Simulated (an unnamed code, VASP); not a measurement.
**Hf6F: VASP beside the unnamed code**

```
Hf F
1.0
     5.61886    0.00000    0.00000
    -2.80943    4.86607    0.00000
     0.00000    0.00000    5.19588
Hf F
6 1
Direct
  0.34474 0.34474 0.73554
  0.65526 0.65526 0.26446
  0.34474 0.00000 0.26446
  0.00000 0.65526 0.73554
  0.00000 0.34474 0.26446
  0.65526 0.00000 0.73554
  0.00000 0.00000 0.00000
```

Alike in both runs: task relaxation of cell and atoms; functional PBE; k mesh 6 × 6 × 6; occupations gaussian, width 0.1 eV; no spin polarisation.

|  | VASP | unnamed code |
| --- | --- | --- |
| version | VASP 6.6.1 | unnamed code |
| potentials or method | VASP PAW PBE potentials, release 64 (Hf_pv, F) | scalar-relativistic, plane waves, PAW |
| plane-wave cutoff (eV) | 600 | 420 |
| valence electrons in the cell | 67 | 163 |

The unnamed code gave:

| Item | Value |
| --- | --- |
| gap on the k mesh at the Fermi level, each at its own relaxed structure (eV) | none |
| relaxed volume (Å³/atom) | 20.25 |
| relaxed length of the cell vector where the two differ most in proportion (Å) | 5.180 |

Question: What did VASP give for the same quantities?

Answer: gap on the k mesh at the Fermi level, each at its own relaxed structure (eV): none; relaxed volume (Å³/atom): 20.11; relaxed length of the cell vector where the two differ most in proportion (Å): 5.168.

A gap of «none» marks a metal or a gap that the smearing closes. VASP's potentials hold 67 valence electrons a cell and the unnamed code's 163, so a difference there can come from the potentials and not from the codes.

Spin-orbit coupling is off throughout.

How long it took:

|  | VASP | unnamed code |
| --- | --- | --- |
| wall time | not given | 144 s |
| run on | 1 core | 1 thread |
| processor | Intel Xeon 6975P-C (Granite Rapids) | Intel Xeon 6975P-C (Granite Rapids) |
| launch command | `mpirun -np 1 vasp_std > vasp.out` | `dft run input.yaml --threads 1 --pin off --max-ram 2560MiB --backend cpu --events-out ev --progress --plain --runs-dir out` |

Each time is that of a single run on a host shared with other jobs, which can slow it. The unnamed code's time covers its whole relaxation, of 7 steps. The unnamed code was a development build. These times show the scale of the cost.
